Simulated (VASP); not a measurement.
Here is a VASP 6.6.1 calculation.

Contents of INCAR:

```
PREC = Accurate
ENCUT = 600
EDIFF = 1E-6
ISMEAR = 0
SIGMA = 0.05
LREAL = F
LASPH = T
NELM = 120
ALGO = Normal
ISIF = 2
LWAVE = F
LCHARG = T
GGA = PS
LELF = T
LVHAR = T
NBANDS = 19
GGA_COMPAT = F
```

Contents of KPOINTS:

```
regular mesh
0
Gamma
  8 8 8
```

File POSCAR:

```
CaF2
1.0
    3.8009433972      0.0000000000      0.0000000000
    0.0000000000      3.8009433972      0.0000000000
    0.0000000000      0.0000000000      2.9417363071
Ca F
1 2
Direct
    0.0000000000      0.0000000000      0.5000000000
    0.0000000000      0.5000000000      0.0000000000
    0.5000000000      0.0000000000      0.0000000000
```

Potentials or basis: VASP PAW PBE potentials, release 64 (Ca_sv, F).

Launch:

```bash
$ cat potpaw_PBE.64/Ca_sv/POTCAR potpaw_PBE.64/F/POTCAR > POTCAR
$ mpirun -np 1 vasp_std > vasp.out
```

**Question.** Estimate the band gap on the k mesh.

**Answer.** 5.05 eV, indirect (least direct gap 5.67 eV).

**Question.** What does it give for the pressure?

**Answer.** -3.5 GPa.

Stress tensor (GPa, compression positive):
```
-5.99  0.00  0.00
 0.00 -5.99  0.00
 0.00  0.00  1.36
```

Caveat: the PAW data sets were made with another functional, which shifts forces and pressure a little. A k mesh can miss the band edges.

Run time: the PBEsol single point behind this (3 atoms in its input) needed 43 s on one MPI rank of AMD EPYC 9R45 (Zen 5). The host was shared with other jobs.
